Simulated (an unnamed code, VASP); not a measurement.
# K: VASP beside the unnamed code

File INCAR:

```
SYSTEM = K
ALGO = Normal ; EDIFF = 1E-6
ENCUT = 520 ; GGA = CA
ISIF = 2 ; ISMEAR = -1
LASPH = .True. ; LCHARG = .False.
LREAL = .False. ; LWAVE = .False.
NBANDS = 10 ; NELM = 60
PREC = Accurate ; SIGMA = 0.08
```

Contents of KPOINTS:

```
k-points
0
Gamma
  12 12 12
  0 0 0
```

The input POSCAR:

```
K
1.0
    0.0000000000      3.0931071270      3.0931071270
    3.0931071270      0.0000000000      3.0931071270
    3.0931071270      3.0931071270      0.0000000000
K
1
Direct
    0.0000000000      0.0000000000      0.0000000000
```

Input for the unnamed code:

```yaml
crystal:
  lattice:
    - [0.0, 3.093107127, 3.093107127]
    - [3.093107127, 0.0, 3.093107127]
    - [3.093107127, 3.093107127, 0.0]
  atoms:
    - { symbol: K, position: [0.0, 0.0, 0.0] }
kpoints:
  mp_grid: { grid: [12, 12, 12] }
scf:
  occupations: { method: fermi_dirac, width: 0.08 }
hamiltonian:
  xc: lda
  pseudopotentials: { kind: all_electron, lapw: { basis_error: 0.001 } }
output:
  forces: true
  stress: true
  eigenvalues: true
  populations: true
```

Change from the starting cell: volume scaled by 0.92, LAPW.

Alike in both runs: task single point; functional LDA; k mesh 12 × 12 × 12; occupations fermi-dirac, width 0.08 eV; no spin polarisation.

|  | VASP | unnamed code |
| --- | --- | --- |
| version | VASP 6.6.1 | unnamed code |
| potentials or method | VASP PAW LDA potentials, release 64 (K_sv), cutoff 520 eV | all-electron LAPW, scalar-relativistic |

|  | VASP | unnamed code | unnamed code less VASP |
| --- | --- | --- | --- |
| pressure (GPa) | 0.4 | 0.4 | +0.02 |

LDA's correlation is that of Perdew and Zunger in VASP and of Perdew and Wang (1992) in the unnamed code. The unnamed code ran all-electron here, and VASP with PAW potentials.

Run times:

|  | VASP | unnamed code |
| --- | --- | --- |
| wall time | not given | 2.4 s |
| run on | 1 core | 1 thread |
| processor | Intel Xeon Platinum 8275CL (Skylake/Cascade Lake) | Arm Neoverse V1 |
| launch command | `mpirun -np 1 vasp_std > vasp.out` | `dft run input.yaml --threads 1 --pin off --max-ram 2048MiB --backend cpu --events-out ev --progress --plain --runs-dir out` |

Each time is that of a single run on a shared host, so it is rough. A time includes anything else that the run computed. The unnamed code was a development build.
